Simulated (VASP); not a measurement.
# S (Fddd) in VASP: a series of runs

Runs on S. Level: RPBE. Tasks: single point.

All numbers are computed with VASP 6.6.1; they aren't measurements. Logs are shortened: lines on timing, memory, paths and dates and some standing lists are left out, and cuts for length are marked.

**1. The cell of the first run**

Symmetry: Fddd, No. 70, orthorhombic system. Conventional cell: a = 13.518 Å, b = 16.252 Å, c = 27.594 Å, α = 90.00°, β = 90.00°, γ = 90.00°. Within 2.8 Å of S (site symmetry 1) lie 2 S at 2.08 Å. Within 2.8 Å of S (site symmetry 1) lie 2 S at 2.08 Å. S (site symmetry 1) has 2 S at 2.08 Å within 2.8 Å. Within 2.8 Å of S (site symmetry 1) lie 2 S at 2.08 Å.

**2. Single point, RPBE**

Contents of INCAR:

```
  ALGO = Normal
  EDIFF = 1E-6
  ENCUT = 520
  GGA = RP
  ISIF = 2
  ISMEAR = -1
  LASPH = T
  LCHARG = T
  LELF = T
  LREAL = Auto
  LUSENCCL = F
  LVHAR = T
  LWAVE = F
  NBANDS = 118
  NELM = 60
  PREC = Accurate
  SIGMA = 0.05
```

Contents of KPOINTS:

```
k-points
0
Gamma
  3 3 3
```

Contents of POSCAR:

```
S
1.0
    0.0000000000      8.1258485025     13.7968617374
    6.7589509836      0.0000000000     13.7968617374
    6.7589509836      8.1258485025      0.0000000000
S
32
Direct
    0.3617126602      0.4531649781      0.5134573637
    0.6716649980      0.5134573637      0.4531649781
    0.5134573637      0.6716649980      0.3617126602
    0.4531649781      0.3617126602      0.6716649980
    0.5783350020      0.7365426363      0.7968350219
    0.7365426363      0.5783350020      0.8882873398
    0.7968350219      0.8882873398      0.5783350020
    0.8882873398      0.7968350219      0.7365426363
    0.2502988039      0.3370947219      0.5035203015
    0.9090861726      0.5035203015      0.3370947219
    0.5035203015      0.9090861726      0.2502988039
    0.3370947219      0.2502988039      0.9090861726
    0.3409138274      0.7464796985      0.9129052781
    0.7464796985      0.3409138274      0.9997011961
    0.9129052781      0.9997011961      0.3409138274
    0.9997011961      0.9129052781      0.7464796985
    0.4100870557      0.3107347516      0.4212618836
    0.8579163091      0.4212618836      0.3107347516
    0.4212618836      0.8579163091      0.4100870557
    0.3107347516      0.4100870557      0.8579163091
    0.3920836909      0.8287381164      0.9392652484
    0.8287381164      0.3920836909      0.8399129443
    0.9392652484      0.8399129443      0.3920836909
    0.8399129443      0.9392652484      0.8287381164
    0.8484214140      0.6583216730      0.1983852463
    0.6583216730      0.8484214140      0.2948716667
    0.1983852463      0.2948716667      0.8484214140
    0.2948716667      0.1983852463      0.6583216730
    0.5916783270      0.4015785860      0.9551283333
    0.0516147537      0.9551283333      0.4015785860
    0.9551283333      0.0516147537      0.5916783270
    0.4015785860      0.5916783270      0.0516147537
```

Potentials or basis: VASP PAW PBE potentials, release 64 (S).

Started as:

```bash
cat potpaw_PBE.64/S/POTCAR > POTCAR
mpirun -np 1 vasp_std > vasp.out
```

OUTCAR:

```text
EDIFF = 1E-6
   ENCUT = 520
   GGA = RP
   ISIF = 2
   ISMEAR = -1
   LASPH = T
   LREAL = Auto
   NELM = 60
   PREC = Accurate

 ion  position               nearest neighbor table
   1  0.362  0.453  0.513-   4 2.08  17 2.08
   2  0.672  0.513  0.453-   3 2.08  18 2.08
   3  0.513  0.672  0.362-   2 2.08  19 2.08
   4  0.453  0.362  0.672-   1 2.08  20 2.08
   5  0.578  0.737  0.797-   6 2.08  21 2.08
   6  0.737  0.578  0.888-   5 2.08  22 2.08
[... 24 lines left out ...]
  31  0.955  0.052  0.592-  16 2.08  30 2.08
  32  0.402  0.592  0.052-  13 2.08  29 2.08

  LATTYP: Found a face centered orthorhombic cell.
 ALAT       =    13.5179019672
 B/A-ratio  =     1.2022351578
 C/A-ratio  =     2.0412726429

  Lattice vectors:

 A1 = (   0.0000000000,   8.1258485025,  13.7968617374)
 A2 = (   6.7589509836,   0.0000000000,  13.7968617374)
 A3 = (   6.7589509836,   8.1258485025,   0.0000000000)

Analysis of symmetry for initial positions (statically):
=====================================================================
 Subroutine PRICEL returns:
 Original cell was already a primitive cell.

 Routine SETGRP: Setting up the symmetry group for a
 face centered orthorhombic supercell.

 Subroutine GETGRP returns: Found  8 space group operations
 (whereof  4 operations were pure point group operations)
 out of a pool of  8 trial point group operations.

The static configuration has the point symmetry D_2 .
 The point group associated with its full space group is D_2h.

Analysis of symmetry for dynamics (positions and initial velocities):
=====================================================================
 Subroutine PRICEL returns:
 Original cell was already a primitive cell.

 Routine SETGRP: Setting up the symmetry group for a
 face centered orthorhombic supercell.

 Subroutine GETGRP returns: Found  8 space group operations
 (whereof  4 operations were pure point group operations)
 out of a pool of  8 trial point group operations.

The dynamic configuration has the point symmetry D_2 .
 The point group associated with its full space group is D_2h.

 Subroutine INISYM returns: Found  8 space group operations
 (whereof  4 operations are pure point group operations),
 and found     1 'primitive' translations

----------------------------------------------------------------------------------------

                                     Primitive cell

  volume of cell :    1515.5083

  direct lattice vectors                    reciprocal lattice vectors
     0.000000000  8.125848503 13.796861737    -0.073975977  0.061532036  0.036240125
     6.758950984  0.000000000 13.796861737     0.073975977 -0.061532036  0.036240125
     6.758950984  8.125848503  0.000000000     0.073975977  0.061532036 -0.036240125

  length of vectors
    16.011958271 15.363489584 10.569429137     0.102820150  0.102820150  0.102820150

  position of ions in fractional coordinates (direct lattice)
     0.361712660  0.453164978  0.513457364
     0.671664998  0.513457364  0.453164978
     0.513457364  0.671664998  0.361712660
     0.453164978  0.361712660  0.671664998
     0.578335002  0.736542636  0.796835022
     0.736542636  0.578335002  0.888287340
[... 24 lines left out ...]
     0.955128333  0.051614754  0.591678327
     0.401578586  0.591678327  0.051614754

  ion indices of the primitive-cell ions
   primitive index   ion index
                 1           1
                 2           2
                 3           3
                 4           4
                 5           5
                 6           6
[... 24 lines left out ...]
                31          31
                32          32

----------------------------------------------------------------------------------------

 KPOINTS: k-points

Automatic generation of k-mesh.
 Grid dimensions read from file:
 generate k-points for:    3    3    3

 Generating k-lattice:

  Cartesian coordinates                     Fractional coordinates (reciprocal lattice)
    -0.024658659  0.020510679  0.012080042     0.333333333  0.000000000 -0.000000000
     0.024658659 -0.020510679  0.012080042     0.000000000  0.333333333  0.000000000
     0.024658659  0.020510679 -0.012080042    -0.000000000  0.000000000  0.333333333

  Length of vectors
     0.034273383  0.034273383  0.034273383

  Shift w.r.t. Gamma in fractional coordinates (k-lattice)
     0.000000000  0.000000000  0.000000000

 Subroutine IBZKPT returns following result:
 ===========================================

 Found      8 irreducible k-points:

 Following reciprocal coordinates:
            Coordinates               Weight
  0.000000  0.000000  0.000000      1.000000
  0.333333  0.000000  0.000000      8.000000
  0.333333  0.333333  0.000000      2.000000
 -0.333333  0.333333  0.000000      4.000000
  0.333333  0.000000  0.333333      2.000000
 -0.333333  0.000000  0.333333      4.000000
  0.000000  0.333333  0.333333      2.000000
 -0.333333  0.333333  0.333333      4.000000
   k-points           NKPTS =      8   k-points in BZ     NKDIM =      8   number of bands    NBANDS=    118
   number of dos      NEDOS =    301   number of ions     NIONS =     32
   total plane-waves  NPLWV = ******
   dimension x,y,z NGX =   120 NGY =  120 NGZ =   80
   dimension x,y,z NGXF=   240 NGYF=  240 NGZF=  160
   ions per type =              32
   NGX,Y,Z   is equivalent  to a cutoff of  12.46, 12.99, 12.58 a.u.
   NGXF,Y,Z  is equivalent  to a cutoff of  24.92, 25.97, 25.17 a.u.
 SYSTEM =  unknown system
   PREC   = accura    normal or accurate (medium, high low for compatibility)
   ISTART =      0    job   : 0-new  1-cont  2-samecut
   ICHARG =      2    charge: 1-file 2-atom 10-const
   ISPIN  =      1    spin polarized calculation?
   LNONCOLLINEAR =      F non collinear calculations
   LSORBIT =      F    spin-orbit coupling
   LASPH  =      T    aspherical Exc in radial PAW
   ENCUT  =  520.0 eV  38.22 Ry    6.18 a.u.  29.77 28.57 19.65*2*pi/ulx,y,z
   NELM   =     60;   NELMIN=  2; NELMDL= -5     # of ELM steps
   EDIFF  = 0.1E-05   stopping-criterion for ELM
   LREAL  =      T    real-space projection
   EDIFFG = 0.1E-04   stopping-criterion for IOM
   NSW    =      0    number of steps for IOM
   IBRION =     -1    ionic relax: 0-MD 1-quasi-New 2-CG
   NFREE  =      0    steps in history (QN), initial steepest desc. (CG)
   ISIF   =      2    stress and relaxation
   ISYM   =      2    0-nonsym 1-usesym 2-fastsym
   POTIM  = 0.5000    time-step for ionic-motion
   TEBEG  =    0.0;   TEEND  =   0.0 temperature during run
   PSTRESS=    0.0 pullay stress
   NELECT =     192.0000    total number of electrons
   NUPDOWN=      -1.0000    fix difference up-down
   EMIN   =  10.00;   EMAX   =-10.00  energy-range for DOS
   EFERMI =   0.00;   METHOD = LEGACY
   ISMEAR =    -1;   SIGMA  =   0.05  broadening in eV -4-tet -1-fermi 0-gaus
   EFERMI_NEDOS =   21; number of points for ismear=-14 and -15
   IALGO  =     38    algorithm
   IMIX   =      4    mixing-type and parameters
     AMIX     =   0.40;   BMIX     =  1.00
     AMIX_MAG =   1.60;   BMIX_MAG =  1.00
  volume/ion in A,a.u.               =      47.36       319.60
  Fermi-wavevector in a.u.,A,eV,Ry     =   0.822222  1.553774  9.198207  0.676049
  Thomas-Fermi vector in A             =   1.933519
   LORBIT       =      0    0 simple, 1 ext, 2 COOP (PROOUT), +10 PAW based schemes
   GGA     = RP    functional components
   LHFCALC =     F    Hartree Fock is set to
   AEXX    =    0.0000 exact exchange contribution
   IVDW    =     0    specifies the selected vdW correction
   LEPSILON=     F    determine dielectric tensor
   LRPA    =     F    only Hartree local field effects (RPA)
 non-spin polarized calculation
  energy-cutoff  :      520.00
  volume of cell :     1515.51
 maximum number of plane-waves:     40853
   NGX = 59   NGY = 57   NGZ = 39

 number of electron     191.9999999 magnetization

 Free energy of the ion-electron system (eV)
  ---------------------------------------------------
  ext. energy  EPLUGINS =         0.00000000
  ---------------------------------------------------
  free energy    TOTEN  =      -126.09340465 eV

  energy without entropy =     -126.09340465  energy(sigma->0) =     -126.09340465

 E-fermi :  -0.8479     XC(G=0):  -5.5112

 val. band max:       -2.0118802003   @ k =   0.0000   0.0000   0.0000
 cond. band min:       0.9121133561   @ k =   0.0000   0.3333   0.3333
 fundamental gap:      2.9239935565
 Fermi energy:        -0.8478968311

 k-point     1 :       0.0000    0.0000    0.0000
  band No.  band energies     occupation
      1     -17.5198      2.00000
      2     -17.5118      2.00000
      3     -17.5096      2.00000
      4     -17.5094      2.00000
      5     -16.7451      2.00000
      6     -16.7440      2.00000
[... 100 lines left out ...]
    107       1.4077      0.00000
    108       1.4089      0.00000

 k-point     2 :       0.3333    0.0000    0.0000
  band No.  band energies     occupation
      1     -17.5174      2.00000
      2     -17.5127      2.00000
      3     -17.5112      2.00000
      4     -17.5093      2.00000
      5     -16.7459      2.00000
      6     -16.7435      2.00000
[... 658 lines left out ...]
 k-point     8 :      -0.3333    0.3333    0.3333
  band No.  band energies     occupation
      1     -17.5156      2.00000
      2     -17.5133      2.00000
      3     -17.5109      2.00000
      4     -17.5107      2.00000
      5     -16.7454      2.00000
      6     -16.7450      2.00000
[... 100 lines left out ...]
    107       1.4656      0.00000
    108       1.4857      0.00000
 [bands above 108 left out]

------------------------ aborting loop because EDIFF is reached ----------------------------------------

  FORCE on cell =-STRESS in cart. coord.  units (eV):
  Direction    XX          YY          ZZ          XY          YZ          ZX
  --------------------------------------------------------------------------------------
  -------------------------------------------------------------------------------------
  Total       -2.2802832     -2.6109519     -3.5527643      0.0000000      0.0000000      0.0000000
  in kB       -2.4106882     -2.7602672     -3.7559400      0.0000000      0.0000000      0.0000000
  external PRESSURE =      -2.9756318 kB  Pullay stress =       0.0000000 kB

 VOLUME and BASIS-vectors are now :
 -----------------------------------------------------------------------------
  energy-cutoff  :      520.00
  volume of cell :     1515.51
      direct lattice vectors                 reciprocal lattice vectors
     0.000000000  8.125848503 13.796861737    -0.073975977  0.061532036  0.036240125
     6.758950984  0.000000000 13.796861737     0.073975977 -0.061532036  0.036240125
     6.758950984  8.125848503  0.000000000     0.073975977  0.061532036 -0.036240125

 POSITION                                       TOTAL-FORCE (eV/Angst)
 -----------------------------------------------------------------------------------
      6.53335      7.11150     11.24275        -0.063113      0.101735     -0.081018
      6.53335      9.14020     16.35097        -0.063113     -0.101735      0.081018
      6.98455      7.11150     16.35097         0.063113      0.101735      0.081018
      6.98455      9.14020     11.24275         0.063113     -0.101735     -0.081018
     10.36402     11.17442     18.14118         0.063113      0.101735     -0.081018
      9.91283     13.20312     18.14118        -0.063113     -0.101735     -0.081018
[... 24 lines left out ...]
      4.34799     12.56912     13.88990        -0.116937      0.047955     -0.081726
      4.34799      3.68258     13.70383        -0.116937     -0.047955      0.081726
 -----------------------------------------------------------------------------------
    total drift:                                0.000000     -0.000000      0.000000

  FREE ENERGIE OF THE ION-ELECTRON SYSTEM (eV)
  ---------------------------------------------------
  free  energy   TOTEN  =      -126.0934046460 eV

  energy  without entropy=     -126.0934046459  energy(sigma->0) =     -126.09340465
```

It took 3.7 min on 1 × NVIDIA H100 80GB with 1 thread of AMD EPYC 7R13 (Zen 3), shared host; peak memory 2.8 GiB.

Results:

| Property | Result |
| --- | --- |
| Free energy | -126.0934 eV |
| Pressure | -0.3 GPa |
| Largest force | 0.151 eV/Å |
| Band gap on the k mesh | 2.92 eV (least direct gap 2.94 eV) |

Forces in eV/Å, atoms in the order of the input:
```
S   -0.063  0.102 -0.081
S   -0.063 -0.102  0.081
S    0.063  0.102  0.081
S    0.063 -0.102 -0.081
S    0.063  0.102 -0.081
S   -0.063 -0.102 -0.081
S   -0.063  0.102  0.081
S    0.063 -0.102  0.081
S   -0.027  0.127  0.029
S   -0.027 -0.127 -0.029
S    0.027  0.127 -0.029
S    0.027 -0.127  0.029
S    0.027  0.127  0.029
S   -0.027 -0.127  0.029
S   -0.027  0.127 -0.029
S    0.027 -0.127 -0.029
S    0.128 -0.007 -0.030
S    0.128  0.007  0.030
S   -0.128 -0.007  0.030
S   -0.128  0.007 -0.030
S   -0.128 -0.007 -0.030
S    0.128  0.007 -0.030
S    0.128 -0.007  0.030
S   -0.128  0.007  0.030
S    0.117  0.048 -0.082
S   -0.117 -0.048 -0.082
S   -0.117  0.048  0.082
S    0.117 -0.048  0.082
S    0.117  0.048  0.082
S    0.117 -0.048 -0.082
S   -0.117  0.048 -0.082
S   -0.117 -0.048  0.082
```

Caveat: this functional lacks dispersion, which holds the molecules together, so the pressure and a relaxed volume are unreliable; the PAW data sets were made with another functional, which shifts forces and pressure a little. A k mesh can miss the band edges.

**3. Single point, RPBE**

Contents of INCAR:

```
SYSTEM = S
ALGO = Normal
EDIFF = 1E-6
ENCUT = 520
GGA = RP
ISIF = 2
ISMEAR = -1
LASPH = .TRUE.
LCHARG = .TRUE.
LELF = .TRUE.
LREAL = Auto
LUSENCCL = .FALSE.
LVHAR = .TRUE.
LWAVE = .FALSE.
NBANDS = 118
NELM = 80
PREC = Accurate
SIGMA = 0.05
```

Contents of KPOINTS:

```
k-points
0
G
  3 3 3
  0 0 0
```

POSCAR is that of step 2.

Potentials or basis: VASP PAW PBE potentials, release 64 (S).

Started as:

```bash
cat potpaw_PBE.64/S/POTCAR > POTCAR
mpirun -np 1 vasp_std > vasp.out
```

It took 5.2 min on 1 × NVIDIA H100 80GB with 1 thread of AMD EPYC 7R13 (Zen 3), shared host; peak memory 2.7 GiB.

Results (log left out):

* Free energy: -126.0934 eV
* Pressure: -0.3 GPa
* Largest force: 0.151 eV/Å
* Band gap on the k mesh: 2.92 eV (least direct gap 2.94 eV)

Forces on the atoms (eV/Å):
```
S   -0.063  0.102 -0.081
S   -0.063 -0.102  0.081
S    0.063  0.102  0.081
S    0.063 -0.102 -0.081
S    0.063  0.102 -0.081
S   -0.063 -0.102 -0.081
S   -0.063  0.102  0.081
S    0.063 -0.102  0.081
S   -0.027  0.127  0.029
S   -0.027 -0.127 -0.029
S    0.027  0.127 -0.029
S    0.027 -0.127  0.029
S    0.027  0.127  0.029
S   -0.027 -0.127  0.029
S   -0.027  0.127 -0.029
S    0.027 -0.127 -0.029
S    0.128 -0.007 -0.030
S    0.128  0.007  0.030
S   -0.128 -0.007  0.030
S   -0.128  0.007 -0.030
S   -0.128 -0.007 -0.030
S    0.128  0.007 -0.030
S    0.128 -0.007  0.030
S   -0.128  0.007  0.030
S    0.117  0.048 -0.082
S   -0.117 -0.048 -0.082
S   -0.117  0.048  0.082
S    0.117 -0.048  0.082
S    0.117  0.048  0.082
S    0.117 -0.048 -0.082
S   -0.117  0.048 -0.082
S   -0.117 -0.048  0.082
```

Stress tensor (GPa, compression positive):
```
-0.24  0.00  0.00
 0.00 -0.28  0.00
 0.00  0.00 -0.38
```

Levels at points of the mesh, in eV from the valence-band top:
```tsv
k point	band 93	band 94	band 95	band 96	band 97	band 98	band 99	band 100
(0.00, 0.00, 0.00)	-0.35	-0.29	-0.07	0.00	2.94	2.95	2.95	2.97
```

Caveat: this functional lacks dispersion, which holds the molecules together, so the pressure and a relaxed volume are unreliable; the PAW data sets were made with another functional, which shifts forces and pressure a little.
